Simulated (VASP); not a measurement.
**TiS2: single point with PBE**

TiS2, a slab with vacuum:

```
CELL_PARAMETERS angstrom
3.38725 0.00000 0.00000
-1.69362 2.93344 0.00000
0.00000 0.00000 21.06000
ATOMIC_POSITIONS crystal
S 0.33333 0.66667 0.35334
S 0.66667 0.33333 0.48798
Ti 0.00000 0.00000 0.42044
```

```json
{
 "Program": "VASP 6.6.1",
 "Task": "single point",
 "Functional": "PBE",
 "Potentials or basis": "VASP PAW PBE potentials, release 64 (S, Ti_sv)",
 "Cutoff": "400 eV",
 "k mesh": "12 × 12 × 1",
 "Occupations": "gaussian, width 0.04 eV",
 "Spin": "no spin polarisation"
}
```

```yaml
Largest_force: 0.216 eV/Å
Band_gap_on_the_k_mesh: zero (filled and empty bands overlap)
```

Forces in eV/Å, atoms in the order of the input:
```
S    0.000  0.000 -0.216
S    0.000  0.000  0.147
Ti   0.000  0.000  0.069
```

Levels at points of the mesh, in eV from the Fermi level:
```
           k point  band 10  band 11  band 12  band 13  band 14  band 15
(0.00, 0.00, 0.00)    -1.49     0.01     0.01     0.42     0.42     1.05
(0.50, 0.00, 0.00)    -2.79    -2.00    -1.42     0.01     1.49     1.89
```

Run time: 2.9 min on 1 thread of Intel Xeon 8481C (shared host), peak memory 0.27 GiB.
